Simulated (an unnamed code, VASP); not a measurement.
# Two plane-wave programs on BeH2

Contents of POSCAR:

```
BeH2
1.0
   -2.0200998545      2.0200998545      3.0358960333
    2.0200998545     -2.0200998545      3.0358960333
    2.0200998545      2.0200998545     -3.0358960333
Be H
2 4
Direct
    0.7500000000      0.2500000000      0.5000000000
    0.0000000000      0.0000000000      0.0000000000
    0.0410067346      0.1250000000      0.4160067346
    0.3750000000      0.9589932654      0.0839932654
    0.8750000000      0.2910067346      0.9160067346
    0.7089932654      0.6250000000      0.5839932654
```

INCAR.step1

```
PREC = Accurate
ENCUT = 520
ISMEAR = 0
SIGMA = 0.02
LREAL = False
LASPH = True
NELM = 100
NBANDS = 13
GGA = PE
ALGO = Normal
EDIFF = 1E-4
LWAVE = True
LCHARG = False
```

File INCAR.step2:

```
PREC = Accurate
ENCUT = 520
EDIFF = 1E-6
ISMEAR = 0
SIGMA = 0.02
LREAL = False
LASPH = True
NELM = 100
ALGO = Normal
ISIF = 2
LWAVE = False
LCHARG = False
METAGGA = R2SCAN
LMIXTAU = True
NBANDS = 13
ISTART = 1
```

KPOINTS

```
Automatic mesh
0
Gamma
  8 8 8
```

Input for the unnamed code:

```yaml
crystal:
  lattice:
    - [-2.0200998545, 2.0200998545, 3.0358960333]
    - [2.0200998545, -2.0200998545, 3.0358960333]
    - [2.0200998545, 2.0200998545, -3.0358960333]
  atoms:
    - { symbol: Be, position: [0.75, 0.25, 0.5] }
    - { symbol: Be, position: [0.0, 0.0, 0.0] }
    - { symbol: H, position: [0.0410067346, 0.125, 0.4160067346] }
    - { symbol: H, position: [0.375, 0.9589932654, 0.0839932654] }
    - { symbol: H, position: [0.875, 0.2910067346, 0.9160067346] }
    - { symbol: H, position: [0.7089932654, 0.625, 0.5839932654] }
basis:
  ecutwfc: 500
kpoints:
  mp_grid: { grid: [8, 8, 8] }
  band_path:
    path:
      - [[0.0, 0.0, 0.0], [0.0, 0.0, 0.5], [0.25, 0.25, 0.25], [0.0, 0.5, 0.0], [0.0, 0.0, 0.0], [0.5, 0.5, -0.5], [0.36069089, 0.63930911, -0.36069089]]
      - [[-0.36069089, 0.36069089, 0.36069089], [0.0, 0.0, 0.0]]
      - [[0.0, 0.0, 0.5], [-0.22138179, 0.22138179, 0.5]]
      - [[0.5, 0.5, -0.22138179], [0.5, 0.5, -0.5]]
    npoints: 14
hamiltonian:
  xc: r2scan
scf:
  occupations: { method: gaussian, width: 0.02 }
  n_extra_bands: 15
output:
  forces: true
  stress: true
  eigenvalues: true
  populations: true
  dos: { projected: true, de: 0.02, nscf_kmesh: { grid: [12, 12, 12] } }
  bader: true
```

Alike in both runs: task single point; functional r2SCAN; k mesh 8 × 8 × 8; occupations gaussian, width 0.02 eV; no spin polarisation.

|  | VASP | unnamed code |
| --- | --- | --- |
| version | VASP 6.6.1 | unnamed code |
| potentials or method | VASP PAW PBE potentials, release 64 (Be, H), cutoff 520 eV | scalar-relativistic, plane waves, PAW |
| valence electrons in the cell | 8 | 8 |

The unnamed code gave:

* gap on the k mesh at the Fermi level (eV): 5.18
* least direct gap on the mesh (eV): 6.40
* pressure (GPa): -0.8
* traceless stress, the component that is largest in VASP (GPa): 0.20
* rms of the force components (eV/Å): 0.015

What did VASP give for the same quantities?

gap on the k mesh at the Fermi level (eV): 5.18; least direct gap on the mesh (eV): 6.40; pressure (GPa): -0.7; traceless stress, the component that is largest in VASP (GPa): 0.13; rms of the force components (eV/Å): 0.008.

VASP's potentials were made for PBE, not for r2SCAN. Atom by atom the forces differ by 0.007 eV/Å (rms over components).

How long it took:

|  | unnamed code | VASP |
| --- | --- | --- |
| wall time | 31 s | not given |
| run on | 4 threads | 1 core |
| processor | Intel Xeon Platinum 8259CL (Skylake/Cascade Lake) | Intel Xeon Platinum 8488C (Sapphire Rapids) |
| launch command | `dft run input.yaml --threads 4 --pin off --max-ram 8192MiB --backend cpu --events-out ev --progress --plain --runs-dir out` | `mpirun -np 1 vasp_std > vasp.out` |

Each time is that of a single run on a shared host, so it is rough. A run may also have computed things that aren't shown. The unnamed code was a development build. These times show the scale of the cost.
